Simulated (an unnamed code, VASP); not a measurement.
Two plane-wave programs on Mg3Si2N

INCAR

```
PREC = Accurate
ENCUT = 520
EDIFF = 1E-6
ISMEAR = 0
SIGMA = 0.1
LREAL = False
LASPH = True
NELM = 60
ALGO = Normal
ISIF = 2
LWAVE = False
LCHARG = True
GGA = PE
LELF = True
LVHAR = True
NBANDS = 18
```

Contents of KPOINTS:

```
Automatic mesh
0
Gamma
  6 6 2
```

File POSCAR:

```
Mg3Si2N
1.0
    3.1579732400      0.0000000000      0.0000000000
    0.0000000000      3.1579732400      0.0000000000
    0.0000000000      0.0000000000     10.5564967100
Mg Si N
3 2 1
Direct
    0.0000000000      0.0000000000      0.0000000000
    0.0000000000      0.0000000000      0.7145522800
    0.0000000000      0.0000000000      0.2854477200
    0.5000000000      0.5000000000      0.8473602500
    0.5000000000      0.5000000000      0.1526397500
    0.5000000000      0.5000000000      0.5000000000
```

Input for the unnamed code:

```yaml
crystal:
  lattice:
    - [3.15797324, 0.0, 0.0]
    - [0.0, 3.15797324, 0.0]
    - [0.0, 0.0, 10.55649671]
  atoms:
    - { symbol: Mg, position: [0.0, 0.0, 0.0] }
    - { symbol: Mg, position: [0.0, 0.0, 0.71455228] }
    - { symbol: Mg, position: [0.0, 0.0, 0.28544772] }
    - { symbol: Si, position: [0.5, 0.5, 0.84736025] }
    - { symbol: Si, position: [0.5, 0.5, 0.15263975] }
    - { symbol: "N", position: [0.5, 0.5, 0.5] }
basis:
  ecutwfc: 420
kpoints:
  mp_grid: { grid: [6, 6, 2] }
hamiltonian:
  xc: pbe
scf:
  occupations: { method: gaussian, width: 0.1 }
  lower_state_search: "off"
output:
  forces: true
  stress: true
  eigenvalues: true
```

Change from the starting cell: species swapped into the MgSc3Ru2 type (P4/mmm, No. 123).

Alike in both runs: task single point; functional PBE; k mesh 6 × 6 × 2; occupations gaussian, width 0.1 eV; no spin polarisation.

|  | VASP | unnamed code |
| --- | --- | --- |
| version | VASP 6.6.1 | unnamed code |
| potentials or method | VASP PAW PBE potentials, release 64 (Mg, Si, N) | scalar-relativistic, plane waves, PAW |
| plane-wave cutoff (eV) | 520 | 420 |
| valence electrons in the cell | 19 | 43 |

The unnamed code gave:

- gap on the k mesh at the Fermi level (eV): none
- pressure (GPa): 2.2
- traceless stress, the component that is largest in VASP (GPa): -1.93
- rms of the force components (eV/Å): 0.977

Question: Estimate VASP's values.

Answer: gap on the k mesh at the Fermi level (eV): none; pressure (GPa): 2.0; traceless stress, the component that is largest in VASP (GPa): -1.93; rms of the force components (eV/Å): 0.974.

Atom by atom the forces differ by 0.003 eV/Å (rms over components). A gap of «none» marks a metal or a gap that the smearing closes. VASP's potentials hold 19 valence electrons a cell and the unnamed code's 43, so a difference there can come from the potentials and not from the codes.

Cost of the runs:

|  | unnamed code | VASP |
| --- | --- | --- |
| wall time | 6.7 s | not given |
| run on | 1 thread | 1 core |
| processor | Intel Xeon at 2.5 GHz (Skylake/Cascade Lake) | AMD EPYC 9R45 (Zen 5) |
| launch command | `dft run input.yaml --threads 1 --pin off --max-ram 2560MiB --backend cpu --events-out ev --progress --plain --runs-dir out` | `mpirun -np 1 vasp_std > vasp.out` |

Each time is that of a single run on a shared host, so it is rough. A run may also have computed things that aren't shown. The unnamed code was a development build. These times show the scale of the cost.
